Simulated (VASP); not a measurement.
Wanted: the native input for a VASP 6.6.1 run.

```yaml
Task: G0W0 quasiparticle levels
Functional: PBE
Potentials_or_basis: VASP PAW PBE potentials, release 64 (Ba_sv_GW, O_GW)
Cutoff: 500 eV
k_mesh: 6 × 6 × 6
Occupations: gaussian, width 0.01 eV
Spin: no spin polarisation
Dipole_correction: no
GW_scheme: G0W0
GW_iterations: 1
Cutoff_of_the_response_function: 120
Frequency_points: 96
Empty_bands: 124
Further_INCAR_settings: ALGO = EVGW0; EDIFF = 1e-08; NBANDS = 132
```

The system is BaO.

```
Ba O
1.0
     0.00000    2.75000    2.75000
     2.75000    0.00000    2.75000
     2.75000    2.75000    0.00000
Ba O
1 1
Direct
  0.00000 0.00000 0.00000
  0.50000 0.50000 0.50000
```

The input as run:

POSCAR

```
BaO
1.0
    0.0000000000      2.7500000000      2.7500000000
    2.7500000000      0.0000000000      2.7500000000
    2.7500000000      2.7500000000      0.0000000000
Ba O
1 1
Direct
    0.0000000000      0.0000000000      0.0000000000
    0.5000000000      0.5000000000      0.5000000000
```

INCAR.step1

```
ALGO = Normal ; EDIFF = 1E-8
ENCUT = 500 ; GGA = PE
ISMEAR = 0 ; LASPH = True
LCHARG = False ; LREAL = False
LWAVE = True ; NELM = 60
PREC = Accurate ; SIGMA = 0.01
```

INCAR.step2

```
ALGO = Exact ; EDIFF = 1E-8
ENCUT = 500 ; GGA = PE
ISMEAR = 0 ; ISTART = 1
LASPH = True ; LCHARG = False
LOPTICS = True ; LREAL = False
LWAVE = True ; NBANDS = 132
NELM = 1 ; PREC = Accurate
SIGMA = 0.01
```

INCAR.step3

```
ALGO = EVGW0 ; EDIFF = 1E-8
ENCUT = 500 ; ENCUTGW = 120.0
GGA = PE ; ISMEAR = 0
ISTART = 1 ; LASPH = True
LCHARG = False ; LREAL = False
LWAVE = False ; NBANDS = 132
NBANDSGW = 16 ; NELMGW = 1
NOMEGA = 96 ; OMEGAMAX = 30
PREC = Accurate ; PRECFOCK = Fast
SIGMA = 0.01
```

KPOINTS

```
k-points
0
Gamma
  6 6 6
```

Potentials or basis: VASP PAW PBE potentials, release 64 (Ba_sv_GW, O_GW).

Launch:

```bash
$ cat potpaw_PBE.64/Ba_sv_GW/POTCAR potpaw_PBE.64/O_GW/POTCAR > POTCAR
$ cp INCAR.step1 INCAR
$ mpirun -np 1 vasp_std > vasp.out
$ cp INCAR.step2 INCAR
$ mpirun -np 1 vasp_std > vasp.out
$ cp INCAR.step3 INCAR
$ mpirun -np 1 vasp_std > vasp.out
```

Results of the run:

| Item | Value |
| --- | --- |
| Quasiparticle gap | 3.01 eV |
| Least direct quasiparticle gap | 3.01 eV |
| Band gap of the starting levels on the mesh | 1.97 eV |
| Least direct gap of the starting levels on the mesh | 1.97 eV |

Caveat: bands, screening cutoff and mesh are small and nothing is extrapolated, so the quasiparticle values aren't converged; spin-orbit coupling is left out, which moves the levels of the heavy elements.

Wall time 23 min on 1 thread of Intel Xeon 8259CL, on a shared host, peak memory 0.85 GiB.
